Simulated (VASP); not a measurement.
# Zn12S11O (a cell with a defect) in VASP: relaxation of the atoms with PBE

Aim: the relaxation of the atoms of Zn12S11O (a cell with a defect) with PBE.

Program: VASP 6.6.1. These are calculated values, not measurements. Logs are shortened: lines on timing, memory, paths and dates and some standing lists are left out, and cuts for length are marked.

## Step 1: The cell of the first run

The cell holds a defect, 24 atoms: a = 6.621 Å, b = 6.621 Å, c = 12.520 Å, α = 90.00°, β = 90.00°, γ = 120.00°.

## Step 2: Relaxation of the atoms, PBE

Input file INCAR:

```
PREC = Accurate ; ENCUT = 520
EDIFF = 1E-7 ; ISMEAR = -1
SIGMA = 0.01 ; LREAL = Auto
LASPH = T ; NELM = 100
ALGO = Normal ; ISIF = 2
LWAVE = F ; LCHARG = F
GGA = PE ; IBRION = 2
NSW = 60 ; EDIFFG = -0.03
LUSENCCL = F
```

Input file KPOINTS:

```
Automatic mesh
0
Gamma
  3 3 2
```

Input file POSCAR:

```
Zn12S11O
1.0
    5.7340500000      3.3105553110      0.0000000000
   -5.7340500000      3.3105553110      0.0000000000
    0.0000000000      0.0000000000     12.5200000000
Zn S O
12 11 1
Direct
    0.0000000000      0.0000000000      0.0000000000
    0.3333333333      0.6666666667      0.0000000000
    0.6666666667      0.3333333333      0.0000000000
    0.0000000000      0.0000000000      0.5000000000
    0.3333333333      0.6666666667      0.5000000000
    0.6666666667      0.3333333333      0.5000000000
    0.3333333333      0.3333333334      0.2500000000
    0.6666666667      0.0000000000      0.2500000000
    0.0000000000      0.6666666667      0.2500000000
    0.3333333333      1.0000000000      0.7500000000
    0.6666666667      0.6666666666      0.7500000000
    0.0000000000      0.3333333333      0.7500000000
    0.0000000000      0.0000000000      0.1875000000
    0.3333333333      0.6666666667      0.1875000000
    0.6666666667      0.3333333333      0.1875000000
    0.0000000000      0.0000000000      0.6875000000
    0.3333333333      0.6666666667      0.6875000000
    0.6666666667      0.3333333333      0.6875000000
    0.6666666667      0.0000000000      0.4375000000
    0.0000000000      0.6666666667      0.4375000000
    0.3333333333      1.0000000000      0.9375000000
    0.6666666667      0.6666666666      0.9375000000
    0.0000000000      0.3333333333      0.9375000000
    0.3333333333      0.3333333334      0.4375000000
```

Potentials or basis: VASP PAW PBE potentials, release 64 (Zn, S, O).

Started as:

```bash
$ cat potpaw_PBE.64/Zn/POTCAR potpaw_PBE.64/S/POTCAR potpaw_PBE.64/O/POTCAR > POTCAR
$ mpirun -np 1 vasp_std > vasp.out
```

OUTCAR:

```text
PREC = Accurate
   ENCUT = 520
   EDIFF = 1E-7
   ISMEAR = -1
   LREAL = Auto
   LASPH = T
   NELM = 100
   ISIF = 2
   GGA = PE
   IBRION = 2
   NSW = 60
   EDIFFG = -0.03

 ion  position               nearest neighbor table
   1  0.000  0.000  0.000-  21 2.34  23 2.34  22 2.34  13 2.35
   2  0.333  0.667  0.000-  21 2.34  23 2.34  22 2.34  14 2.35
   3  0.667  0.333  0.000-  23 2.34  22 2.34  21 2.34  15 2.35
   4  0.000  0.000  0.500-  19 2.34  20 2.34  24 2.34  16 2.35
   5  0.333  0.667  0.500-  20 2.34  24 2.34  19 2.34  17 2.35
   6  0.667  0.333  0.500-  19 2.34  20 2.34  24 2.34  18 2.35
[... 16 lines left out ...]
  23  0.000  0.333  0.938-   1 2.34   3 2.34   2 2.34  12 2.35
  24  0.333  0.333  0.438-   5 2.34   4 2.34   6 2.34   7 2.35

  LATTYP: Found a hexagonal cell.
 ALAT       =     6.6211106221
 C/A-ratio  =     1.8909214352

  Lattice vectors:

 A1 = (   5.7340500000,   3.3105553110,   0.0000000000)
 A2 = (  -5.7340500000,   3.3105553110,   0.0000000000)
 A3 = (   0.0000000000,   0.0000000000,  12.5200000000)

Analysis of symmetry for initial positions (statically):
=====================================================================
 Subroutine PRICEL returns:
 Original cell was already a primitive cell.

 Routine SETGRP: Setting up the symmetry group for a
 hexagonal supercell.

 Subroutine GETGRP returns: Found  6 space group operations
 (whereof  2 operations were pure point group operations)
 out of a pool of 24 trial point group operations.

The static configuration has the point symmetry C_1h.
 The point group associated with its full space group is C_3v.

Analysis of symmetry for dynamics (positions and initial velocities):
=====================================================================
 Subroutine PRICEL returns:
 Original cell was already a primitive cell.

 Routine SETGRP: Setting up the symmetry group for a
 hexagonal supercell.

 Subroutine GETGRP returns: Found  6 space group operations
 (whereof  2 operations were pure point group operations)
 out of a pool of 24 trial point group operations.

The dynamic configuration has the point symmetry C_1h.
 The point group associated with its full space group is C_3v.

 Subroutine INISYM returns: Found  6 space group operations
 (whereof  2 operations are pure point group operations),
 and found     1 'primitive' translations

----------------------------------------------------------------------------------------

                                     Primitive cell

  volume of cell :     475.3316

  direct lattice vectors                    reciprocal lattice vectors
     5.734050000  3.310555311  0.000000000     0.087198403  0.151032064 -0.000000000
    -5.734050000  3.310555311  0.000000000    -0.087198403  0.151032064  0.000000000
     0.000000000  0.000000000 12.520000000     0.000000000 -0.000000000  0.079872204

  length of vectors
     6.621110622  6.621110622 12.520000000     0.174396805  0.174396805  0.079872204

  position of ions in fractional coordinates (direct lattice)
     0.000000000  0.000000000  0.000000000
     0.333333333  0.666666667  0.000000000
     0.666666667  0.333333333  0.000000000
     0.000000000  0.000000000  0.500000000
     0.333333333  0.666666667  0.500000000
     0.666666667  0.333333333  0.500000000
[... 16 lines left out ...]
     0.000000000  0.333333333  0.937500000
     0.333333333  0.333333333  0.437500000

  ion indices of the primitive-cell ions
   primitive index   ion index
                 1           1
                 2           2
                 3           3
                 4           4
                 5           5
                 6           6
[... 16 lines left out ...]
                23          23
                24          24

----------------------------------------------------------------------------------------

 KPOINTS: Automatic mesh

Automatic generation of k-mesh.
 Grid dimensions read from file:
 generate k-points for:    3    3    2

 Generating k-lattice:

  Cartesian coordinates                     Fractional coordinates (reciprocal lattice)
     0.029066134  0.050344021 -0.000000000     0.333333333  0.000000000  0.000000000
    -0.029066134  0.050344021  0.000000000     0.000000000  0.333333333  0.000000000
     0.000000000 -0.000000000  0.039936102     0.000000000  0.000000000  0.500000000

  Length of vectors
     0.058132268  0.058132268  0.039936102

  Shift w.r.t. Gamma in fractional coordinates (k-lattice)
     0.000000000  0.000000000  0.000000000

 Subroutine IBZKPT returns following result:
 ===========================================

 Found      6 irreducible k-points:

 Following reciprocal coordinates:
            Coordinates               Weight
  0.000000  0.000000  0.000000      1.000000
  0.333333  0.000000  0.000000      6.000000
  0.333333  0.333333  0.000000      2.000000
  0.000000  0.000000  0.500000      1.000000
  0.333333  0.000000  0.500000      6.000000
  0.333333  0.333333  0.500000      2.000000
   k-points           NKPTS =      6   k-points in BZ     NKDIM =      6   number of bands    NBANDS=    129
   number of dos      NEDOS =    301   number of ions     NIONS =     24
   total plane-waves  NPLWV = 240000
   dimension x,y,z NGX =    50 NGY =   50 NGZ =   96
   dimension x,y,z NGXF=   100 NGYF=  100 NGZF=  192
   ions per type =              12  11   1
   NGX,Y,Z   is equivalent  to a cutoff of  12.55, 12.55, 12.75 a.u.
   NGXF,Y,Z  is equivalent  to a cutoff of  25.11, 25.11, 25.49 a.u.
 SYSTEM =  unknown system
   PREC   = accura    normal or accurate (medium, high low for compatibility)
   ISTART =      0    job   : 0-new  1-cont  2-samecut
   ICHARG =      2    charge: 1-file 2-atom 10-const
   ISPIN  =      1    spin polarized calculation?
   LNONCOLLINEAR =      F non collinear calculations
   LSORBIT =      F    spin-orbit coupling
   LASPH  =      T    aspherical Exc in radial PAW
   ENCUT  =  520.0 eV  38.22 Ry    6.18 a.u.  12.31 12.31 23.28*2*pi/ulx,y,z
   NELM   =    100;   NELMIN=  2; NELMDL= -5     # of ELM steps
   EDIFF  = 0.1E-06   stopping-criterion for ELM
   LREAL  =      T    real-space projection
   EDIFFG = -.3E-01   stopping-criterion for IOM
   NSW    =     60    number of steps for IOM
   IBRION =      2    ionic relax: 0-MD 1-quasi-New 2-CG
   NFREE  =      1    steps in history (QN), initial steepest desc. (CG)
   ISIF   =      2    stress and relaxation
   ISYM   =      2    0-nonsym 1-usesym 2-fastsym
   POTIM  = 0.5000    time-step for ionic-motion
   TEBEG  =    0.0;   TEEND  =   0.0 temperature during run
   PSTRESS=    0.0 pullay stress
   NELECT =     216.0000    total number of electrons
   NUPDOWN=      -1.0000    fix difference up-down
   EMIN   =  10.00;   EMAX   =-10.00  energy-range for DOS
   EFERMI =   0.00;   METHOD = LEGACY
   ISMEAR =    -1;   SIGMA  =   0.01  broadening in eV -4-tet -1-fermi 0-gaus
   EFERMI_NEDOS =   21; number of points for ismear=-14 and -15
   IALGO  =     38    algorithm
   IMIX   =      4    mixing-type and parameters
     AMIX     =   0.40;   BMIX     =  1.00
     AMIX_MAG =   1.60;   BMIX_MAG =  1.00
  volume/ion in A,a.u.               =      19.81       133.65
  Fermi-wavevector in a.u.,A,eV,Ry     =   1.258618  2.378443 21.553244  1.584119
  Thomas-Fermi vector in A             =   2.392218
   LORBIT       =      0    0 simple, 1 ext, 2 COOP (PROOUT), +10 PAW based schemes
   GGA     = PE    functional components
   LHFCALC =     F    Hartree Fock is set to
   AEXX    =    0.0000 exact exchange contribution
   IVDW    =     0    specifies the selected vdW correction
   LEPSILON=     F    determine dielectric tensor
   LRPA    =     F    only Hartree local field effects (RPA)
 conjugate gradient relaxation of ions
 non-spin polarized calculation
  energy-cutoff  :      520.00
  volume of cell :      475.33
 maximum number of plane-waves:     12850
 NGX is ok and might be reduce to    50

--------------------------------------- Ionic step        1  -------------------------------------------

 number of electron     215.9999947 magnetization

 Free energy of the ion-electron system (eV)
  ---------------------------------------------------
  ext. energy  EPLUGINS =         0.00000000
  ---------------------------------------------------
  free energy    TOTEN  =       -82.87834797 eV

  energy without entropy =      -82.87834797  energy(sigma->0) =      -82.87834797

------------------------ aborting loop because EDIFF is reached ----------------------------------------

  FORCE on cell =-STRESS in cart. coord.  units (eV):
  Direction    XX          YY          ZZ          XY          YZ          ZX
  --------------------------------------------------------------------------------------
  -------------------------------------------------------------------------------------
  Total       -1.5007100     -1.5007100     -2.0476416      0.0000000      0.0000000      0.0000000
  in kB       -5.0583715     -5.0583715     -6.9018877      0.0000000      0.0000000      0.0000000
  external PRESSURE =      -5.6728769 kB  Pullay stress =       0.0000000 kB
[... 155 lines left out ...]
  FREE ENERGIE OF THE ION-ELECTRON SYSTEM (eV)
  ---------------------------------------------------
  free  energy   TOTEN  =       -83.6190925348 eV

  energy  without entropy=      -83.6190925348  energy(sigma->0) =      -83.61909253

[... ionic steps 4 to 7 ...]

--------------------------------------- Ionic step        8  -------------------------------------------

 number of electron     216.0000033 magnetization

------------------------ aborting loop because EDIFF is reached ----------------------------------------
[... 111 lines left out ...]
--------------------------------------- Ionic step       10  -------------------------------------------

 number of electron     216.0000067 magnetization

 Free energy of the ion-electron system (eV)
  ---------------------------------------------------
  ext. energy  EPLUGINS =         0.00000000
  ---------------------------------------------------
  free energy    TOTEN  =       -83.69809467 eV

  energy without entropy =      -83.69809467  energy(sigma->0) =      -83.69809467

 E-fermi :   2.0664     XC(G=0):  -9.5296

 val. band max:        1.7773167597   @ k =   0.0000   0.0000   0.0000
 cond. band min:       3.2424231120   @ k =   0.0000   0.0000   0.0000
 fundamental gap:      1.4651063523
 Fermi energy:         2.0663623306

 k-point     1 :       0.0000    0.0000    0.0000
  band No.  band energies     occupation
      1     -15.6070      2.00000
      2     -11.1134      2.00000
      3     -10.7798      2.00000
      4     -10.6246      2.00000
      5     -10.1960      2.00000
      6     -10.0627      2.00000
[... 727 lines left out ...]
    119       6.1488      0.00000
    120       6.1988      0.00000
 [bands above 120 left out]

------------------------ aborting loop because EDIFF is reached ----------------------------------------

  FORCE on cell =-STRESS in cart. coord.  units (eV):
  Direction    XX          YY          ZZ          XY          YZ          ZX
  --------------------------------------------------------------------------------------
  -------------------------------------------------------------------------------------
  Total       -3.5356364     -3.5356364     -4.2164838      0.0000000      0.0000000      0.0000000
  in kB      -11.9174003    -11.9174003    -14.2123002      0.0000000      0.0000000      0.0000000
  external PRESSURE =     -12.6823669 kB  Pullay stress =       0.0000000 kB
[... 39 lines left out ...]
  FREE ENERGIE OF THE ION-ELECTRON SYSTEM (eV)
  ---------------------------------------------------
  free  energy   TOTEN  =       -83.6980946738 eV

  energy  without entropy=      -83.6980946738  energy(sigma->0) =      -83.69809467

 reached required accuracy - stopping structural energy minimisation
```

Run time: 19 min. Hardware: 1 × NVIDIA H100 80GB with 1 thread of AMD EPYC 7R13 (Zen 3), shared host; peak memory 1.6 GiB.

Results:

```
Free energy                  : -83.6981 eV
Energy gained by relaxing    : 34.2 meV/atom
Ionic steps                  : 10
Pressure after relaxing      : -1.3 GPa
Largest force after relaxing : 0.022 eV/Å
Band gap on the k mesh       : 1.47 eV
```

Forces in eV/Å, atoms in the order of the input:
```
Zn   0.000  0.017 -0.009
Zn   0.015 -0.009 -0.009
Zn  -0.015 -0.009 -0.009
Zn   0.000  0.009  0.001
Zn   0.008 -0.005  0.001
Zn  -0.008 -0.005  0.001
Zn   0.000  0.000  0.007
Zn   0.000  0.000 -0.002
Zn   0.000  0.000 -0.002
Zn   0.007 -0.004  0.001
Zn   0.000  0.008  0.001
Zn  -0.007 -0.004  0.001
S    0.000 -0.017  0.006
S   -0.014  0.008  0.006
S    0.014  0.008  0.006
S    0.000  0.010 -0.010
S    0.009 -0.005 -0.010
S   -0.009 -0.005 -0.010
S    0.000  0.000 -0.002
S    0.000  0.000 -0.002
S    0.007 -0.004  0.004
S    0.000  0.008  0.004
S   -0.007 -0.004  0.004
O    0.000  0.000  0.022
```

Step by step:
```
step  energy change (eV)  largest force (eV/Å)  pressure (GPa)
   1              0.0000                1.3559           -0.57
   2             -0.3230                1.0915           -0.82
   3             -0.7407                0.3896           -1.15
   4             -0.7437                0.3674           -1.15
   5             -0.7441                0.3731           -1.15
   6             -0.7909                0.1547           -1.22
   7             -0.7989                0.1528           -1.26
   8             -0.8131                0.0721           -1.27
   9             -0.8163                0.1154           -1.27
  10             -0.8197                0.0218           -1.27
```

Final structure:
```yaml
crystal:
  lattice:
    - [5.73405, 3.31056, 0.00000]
    - [-5.73405, 3.31056, 0.00000]
    - [0.00000, 0.00000, 12.52000]
  atoms:
    - { symbol: Zn, position: [0.00307, 0.00307, 0.00287] }
    - { symbol: Zn, position: [0.33333, 0.66360, 0.00287] }
    - { symbol: Zn, position: [0.66360, 0.33333, 0.00287] }
    - { symbol: Zn, position: [0.03401, 0.03401, 0.49176] }
    - { symbol: Zn, position: [0.33333, 0.63265, 0.49176] }
    - { symbol: Zn, position: [0.63265, 0.33333, 0.49176] }
    - { symbol: Zn, position: [0.33333, 0.33333, 0.27115] }
    - { symbol: Zn, position: [0.66667, 0.00000, 0.25168] }
    - { symbol: Zn, position: [0.00000, 0.66667, 0.25168] }
    - { symbol: Zn, position: [0.33333, 0.99846, 0.74760] }
    - { symbol: Zn, position: [0.66821, 0.66821, 0.74760] }
    - { symbol: Zn, position: [0.99846, 0.33333, 0.74760] }
    - { symbol: S, position: [0.00655, 0.00655, 0.19219] }
    - { symbol: S, position: [0.33333, 0.66012, 0.19219] }
    - { symbol: S, position: [0.66012, 0.33333, 0.19219] }
    - { symbol: S, position: [0.00437, 0.00437, 0.68175] }
    - { symbol: S, position: [0.33333, 0.66229, 0.68175] }
    - { symbol: S, position: [0.66229, 0.33333, 0.68175] }
    - { symbol: S, position: [0.66667, 0.00000, 0.43891] }
    - { symbol: S, position: [0.00000, 0.66667, 0.43891] }
    - { symbol: S, position: [0.33333, 0.99756, 0.93732] }
    - { symbol: S, position: [0.66910, 0.66910, 0.93732] }
    - { symbol: S, position: [0.99756, 0.33333, 0.93732] }
    - { symbol: O, position: [0.33333, 0.33333, 0.43719] }
```
